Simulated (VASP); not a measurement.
# Al in VASP: single point with PBE

Aim: the single point of Al with PBE.

All numbers are computed with VASP 6.6.1; they aren't measurements. Logs are shortened: lines on timing, memory, paths and dates and some standing lists are left out, and cuts for length are marked.

## Step 1: The cell of the first run

The cell holds a slab with vacuum, 8 atoms: a = 4.227 Å, b = 4.227 Å, c = 29.505 Å, α = 90.00°, β = 90.00°, γ = 90.00°.

## Step 2: Single point, PBE

INCAR reads:

```
ALGO = Normal
DIPOL = 0.5 0.5 0.691
EDIFF = 1E-6
ENCUT = 400
GGA = PE
GGA_COMPAT = False
IDIPOL = 3
ISIF = 2
ISMEAR = 1
LASPH = True
LCHARG = True
LDIPOL = True
LELF = True
LREAL = False
LVACPOTAV = True
LVHAR = True
LWAVE = False
NBANDS = 22
NELM = 120
NELMDL = -8
PREC = Accurate
SIGMA = 0.1
```

KPOINTS reads:

```
k-points
0
Gamma
  8 8 1
```

POSCAR reads:

```
Al
1.0
    4.2272125528      0.0000000000      0.0000000000
    0.0000000000      4.2272125528      0.0000000000
    0.0000000000      0.0000000000     29.5052356858
Al
8
Direct
    0.0000000000      0.0000000000      0.5984188880
    0.5000000000      0.5000000000      0.5623380565
    0.5000000000      0.0000000000      0.6601706153
    0.0000000000      0.5000000000      0.6601706153
    0.0000000000      0.0000000000      0.7282991798
    0.5000000000      0.5000000000      0.7263843441
    0.5000000000      0.0000000000      0.7947450986
    0.0000000000      0.5000000000      0.7947450986
```

Potentials or basis: VASP PAW PBE potentials, release 64 (Al).

On the command line:

```bash
$ cat potpaw_PBE.64/Al/POTCAR > POTCAR
$ mpirun -np 1 vasp_std > vasp.out
```

OUTCAR:

```text
EDIFF = 1E-6
   ENCUT = 400
   GGA = PE
   ISIF = 2
   ISMEAR = 1
   LASPH = True
   LREAL = False
   NELM = 120
   NELMDL = -8
   PREC = Accurate

 ion  position               nearest neighbor table
   1  0.000  0.000  0.598-   3 2.79   4 2.79   4 2.79   3 2.79   2 3.17   2 3.17   2 3.17   2 3.17

   2  0.500  0.500  0.562-   1 3.17   1 3.17   1 3.17   1 3.17
   3  0.500  0.000  0.660-   1 2.79   1 2.79   6 2.88   6 2.88   5 2.92   5 2.92   4 2.99   4 2.99
                             4 2.99   4 2.99
   4  0.000  0.500  0.660-   1 2.79   1 2.79   6 2.88   6 2.88   5 2.92   5 2.92   3 2.99   3 2.99
                             3 2.99   3 2.99
   5  0.000  0.000  0.728-   7 2.88   8 2.88   8 2.88   7 2.88   4 2.92   3 2.92   3 2.92   4 2.92
                             6 2.99   6 2.99   6 2.99   6 2.99
   6  0.500  0.500  0.726-   3 2.88   4 2.88   3 2.88   4 2.88   7 2.92   7 2.92   8 2.92   8 2.92
                             5 2.99   5 2.99   5 2.99   5 2.99
   7  0.500  0.000  0.795-   5 2.88   5 2.88   6 2.92   6 2.92   8 2.99   8 2.99   8 2.99   8 2.99

   8  0.000  0.500  0.795-   5 2.88   5 2.88   6 2.92   6 2.92   7 2.99   7 2.99   7 2.99   7 2.99

  LATTYP: Found a simple tetragonal cell.
 ALAT       =     4.2272125528
 C/A-ratio  =     6.9798325297

  Lattice vectors:

 A1 = (   4.2272125528,   0.0000000000,   0.0000000000)
 A2 = (   0.0000000000,   4.2272125528,   0.0000000000)
 A3 = (   0.0000000000,   0.0000000000,  29.5052356858)

Analysis of symmetry for initial positions (statically):
=====================================================================
 Subroutine PRICEL returns:
 Original cell was already a primitive cell.

 Routine SETGRP: Setting up the symmetry group for a
 simple tetragonal supercell.

 Subroutine GETGRP returns: Found  8 space group operations
 (whereof  8 operations were pure point group operations)
 out of a pool of 16 trial point group operations.

The static configuration has the point symmetry C_4v.

Analysis of symmetry for dynamics (positions and initial velocities):
=====================================================================
 Subroutine PRICEL returns:
 Original cell was already a primitive cell.

 Routine SETGRP: Setting up the symmetry group for a
 simple tetragonal supercell.

 Subroutine GETGRP returns: Found  8 space group operations
 (whereof  8 operations were pure point group operations)
 out of a pool of 16 trial point group operations.

The dynamic configuration has the point symmetry C_4v.

 Subroutine INISYM returns: Found  8 space group operations
 (whereof  8 operations are pure point group operations),
 and found     1 'primitive' translations

----------------------------------------------------------------------------------------

                                     Primitive cell

  volume of cell :     527.2387

  direct lattice vectors                    reciprocal lattice vectors
     4.227212553  0.000000000  0.000000000     0.236562507  0.000000000  0.000000000
     0.000000000  4.227212553  0.000000000     0.000000000  0.236562507  0.000000000
     0.000000000  0.000000000 29.505235686     0.000000000  0.000000000  0.033892290

  length of vectors
     4.227212553  4.227212553 29.505235686     0.236562507  0.236562507  0.033892290

  position of ions in fractional coordinates (direct lattice)
     0.000000000  0.000000000  0.598418888
     0.500000000  0.500000000  0.562338057
     0.500000000  0.000000000  0.660170615
     0.000000000  0.500000000  0.660170615
     0.000000000  0.000000000  0.728299180
     0.500000000  0.500000000  0.726384344
     0.500000000  0.000000000  0.794745099
     0.000000000  0.500000000  0.794745099

  ion indices of the primitive-cell ions
   primitive index   ion index
                 1           1
                 2           2
                 3           3
                 4           4
                 5           5
                 6           6
                 7           7
                 8           8

----------------------------------------------------------------------------------------

 KPOINTS: k-points

Automatic generation of k-mesh.
 Grid dimensions read from file:
 generate k-points for:    8    8    1

 Generating k-lattice:

  Cartesian coordinates                     Fractional coordinates (reciprocal lattice)
     0.029570313  0.000000000  0.000000000     0.125000000  0.000000000  0.000000000
     0.000000000  0.029570313  0.000000000     0.000000000  0.125000000  0.000000000
     0.000000000  0.000000000  0.033892290     0.000000000  0.000000000  1.000000000

  Length of vectors
     0.029570313  0.029570313  0.033892290

  Shift w.r.t. Gamma in fractional coordinates (k-lattice)
     0.000000000  0.000000000  0.000000000

 Subroutine IBZKPT returns following result:
 ===========================================

 Found     15 irreducible k-points:

 Following reciprocal coordinates:
            Coordinates               Weight
  0.000000  0.000000  0.000000      1.000000
  0.125000  0.000000  0.000000      4.000000
  0.250000  0.000000  0.000000      4.000000
  0.375000  0.000000  0.000000      4.000000
  0.500000  0.000000  0.000000      2.000000
  0.125000  0.125000  0.000000      4.000000
  0.250000  0.125000  0.000000      8.000000
  0.375000  0.125000  0.000000      8.000000
  0.500000  0.125000  0.000000      4.000000
  0.250000  0.250000  0.000000      4.000000
  0.375000  0.250000  0.000000      8.000000
  0.500000  0.250000  0.000000      4.000000
  0.375000  0.375000  0.000000      4.000000
  0.500000  0.375000  0.000000      4.000000
  0.500000  0.500000  0.000000      1.000000
   k-points           NKPTS =     15   k-points in BZ     NKDIM =     15   number of bands    NBANDS=     22
   number of dos      NEDOS =    301   number of ions     NIONS =      8
   total plane-waves  NPLWV = 150528
   dimension x,y,z NGX =    28 NGY =   28 NGZ =  192
   dimension x,y,z NGXF=    56 NGYF=   56 NGZF=  384
   ions per type =               8
   NGX,Y,Z   is equivalent  to a cutoff of  11.01, 11.01, 10.82 a.u.
   NGXF,Y,Z  is equivalent  to a cutoff of  22.02, 22.02, 21.64 a.u.
 SYSTEM =  unknown system
   PREC   = accura    normal or accurate (medium, high low for compatibility)
   ISTART =      0    job   : 0-new  1-cont  2-samecut
   ICHARG =      2    charge: 1-file 2-atom 10-const
   ISPIN  =      1    spin polarized calculation?
   LNONCOLLINEAR =      F non collinear calculations
   LSORBIT =      F    spin-orbit coupling
   LASPH  =      T    aspherical Exc in radial PAW
   ENCUT  =  400.0 eV  29.40 Ry    5.42 a.u.   6.89  6.89 48.12*2*pi/ulx,y,z
   NELM   =    120;   NELMIN=  2; NELMDL= -8     # of ELM steps
   EDIFF  = 0.1E-05   stopping-criterion for ELM
   LREAL  =      F    real-space projection
   EDIFFG = 0.1E-04   stopping-criterion for IOM
   NSW    =      0    number of steps for IOM
   IBRION =     -1    ionic relax: 0-MD 1-quasi-New 2-CG
   NFREE  =      0    steps in history (QN), initial steepest desc. (CG)
   ISIF   =      2    stress and relaxation
   ISYM   =      2    0-nonsym 1-usesym 2-fastsym
   POTIM  = 0.5000    time-step for ionic-motion
   TEBEG  =    0.0;   TEEND  =   0.0 temperature during run
   PSTRESS=    0.0 pullay stress
   NELECT =      24.0000    total number of electrons
   NUPDOWN=      -1.0000    fix difference up-down
   EMIN   =  10.00;   EMAX   =-10.00  energy-range for DOS
   EFERMI =   0.00;   METHOD = LEGACY
   ISMEAR =     1;   SIGMA  =   0.10  broadening in eV -4-tet -1-fermi 0-gaus
   EFERMI_NEDOS =   21; number of points for ismear=-14 and -15
   IALGO  =     38    algorithm
   IMIX   =      4    mixing-type and parameters
     AMIX     =   0.40;   BMIX     =  1.00
     AMIX_MAG =   1.60;   BMIX_MAG =  1.00
  volume/ion in A,a.u.               =      65.90       444.75
  Fermi-wavevector in a.u.,A,eV,Ry     =   0.584534  1.104608  4.648832  0.341680
  Thomas-Fermi vector in A             =   1.630267
   LORBIT       =      0    0 simple, 1 ext, 2 COOP (PROOUT), +10 PAW based schemes
   GGA     = PE    functional components
   LHFCALC =     F    Hartree Fock is set to
   AEXX    =    0.0000 exact exchange contribution
   IVDW    =     0    specifies the selected vdW correction
   LEPSILON=     F    determine dielectric tensor
   LRPA    =     F    only Hartree local field effects (RPA)
 non-spin polarized calculation
 Methfessel and Paxton  Order N= 1 SIGMA  =   0.10
  energy-cutoff  :      400.00
  volume of cell :      527.24
 maximum number of plane-waves:      9620
 NGX is ok and might be reduce to    28

 dipolmoment           0.000000      0.000000     -0.125535 electrons x Angstroem

 number of electron      24.0000001 magnetization

 dipolmoment           0.000000      0.000000      0.036703 electrons x Angstroem

 Free energy of the ion-electron system (eV)
  ---------------------------------------------------
  ext. energy  EPLUGINS =         0.00000000
  ---------------------------------------------------
  free energy    TOTEN  =       -26.90788678 eV

  energy without entropy =      -26.90275106  energy(sigma->0) =      -26.90617487

 E-fermi :  -1.0091     XC(G=0):  -3.4570

 val. band max:       -1.0102091156   @ k =   0.3750   0.2500   0.0000
 cond. band min:      -0.9915276837   @ k =   0.5000   0.2500   0.0000
 fundamental gap:      0.0186814318
 Fermi energy:        -1.0090505864

 k-point     1 :       0.0000    0.0000    0.0000
  band No.  band energies     occupation
      1     -11.0814      2.00000
      2      -9.4276      2.00000
      3      -7.4890      2.00000
      4      -5.1672      2.00000
      5      -3.5007      2.00000
      6      -3.5007      2.00000
[... 14 lines left out ...]
     21       2.1268      0.00000
     22       2.9067      0.00000
[... 327 lines left out ...]
  band No.  band energies     occupation
      1      -7.1959      2.00000
      2      -7.0346      2.00000
      3      -7.0346      2.00000
      4      -6.8211      2.00000
      5      -5.7450      2.00000
      6      -5.4127      2.00000
[... 14 lines left out ...]
     21       3.5806      0.00000
     22       4.3472      0.00000

------------------------ aborting loop because EDIFF is reached ----------------------------------------

  FORCE on cell =-STRESS in cart. coord.  units (eV):
  Direction    XX          YY          ZZ          XY          YZ          ZX
  --------------------------------------------------------------------------------------
  -------------------------------------------------------------------------------------
  Total       -8.4668715     -8.4668715     -1.6289328      0.0000000      0.0000000      0.0000000
  in kB      -25.7292005    -25.7292005     -4.9500149      0.0000000      0.0000000      0.0000000
  external PRESSURE =     -18.8028053 kB  Pullay stress =       0.0000000 kB

 VOLUME and BASIS-vectors are now :
 -----------------------------------------------------------------------------
  energy-cutoff  :      400.00
  volume of cell :      527.24
      direct lattice vectors                 reciprocal lattice vectors
     4.227212553  0.000000000  0.000000000     0.236562507  0.000000000  0.000000000
     0.000000000  4.227212553  0.000000000     0.000000000  0.236562507  0.000000000
     0.000000000  0.000000000 29.505235686     0.000000000  0.000000000  0.033892290

 POSITION                                       TOTAL-FORCE (eV/Angst)
 -----------------------------------------------------------------------------------
      0.00000      0.00000     17.65649         0.000000      0.000000     -0.584049
      2.11361      2.11361     16.59192         0.000000     -0.000000      0.927388
      2.11361      0.00000     19.47849        -0.000000     -0.000000     -0.145970
      0.00000      2.11361     19.47849         0.000000     -0.000000     -0.145970
      0.00000      0.00000     21.48864         0.000000      0.000000     -0.067985
      2.11361      2.11361     21.43214         0.000000      0.000000     -0.035372
      2.11361      0.00000     23.44914         0.000000      0.000000      0.025980
      0.00000      2.11361     23.44914         0.000000     -0.000000      0.025980
 -----------------------------------------------------------------------------------
    total drift:                               -0.000000      0.000000     -0.000014

  FREE ENERGIE OF THE ION-ELECTRON SYSTEM (eV)
  ---------------------------------------------------
  free  energy   TOTEN  =       -26.9078867830 eV

  energy  without entropy=      -26.9027510578  energy(sigma->0) =      -26.90617487

 vacuum level on the upper side and lower side of the slab         3.319         2.947
```

Wall time 1.9 min (1 thread of Intel Xeon (Emerald Rapids), shared host); peak memory 0.41 GiB.

What came out:

```yaml
Free_energy: -26.9079 eV
Largest_force: 0.927 eV/Å
Band_gap_on_the_k_mesh: zero (bands 12 and 13 overlap by 1.13 eV)
```

Forces on the atoms (eV/Å):
```
Al   0.000  0.000 -0.584
Al   0.000  0.000  0.927
Al   0.000  0.000 -0.146
Al   0.000  0.000 -0.146
Al   0.000  0.000 -0.068
Al   0.000  0.000 -0.035
Al   0.000  0.000  0.026
Al   0.000  0.000  0.026
```
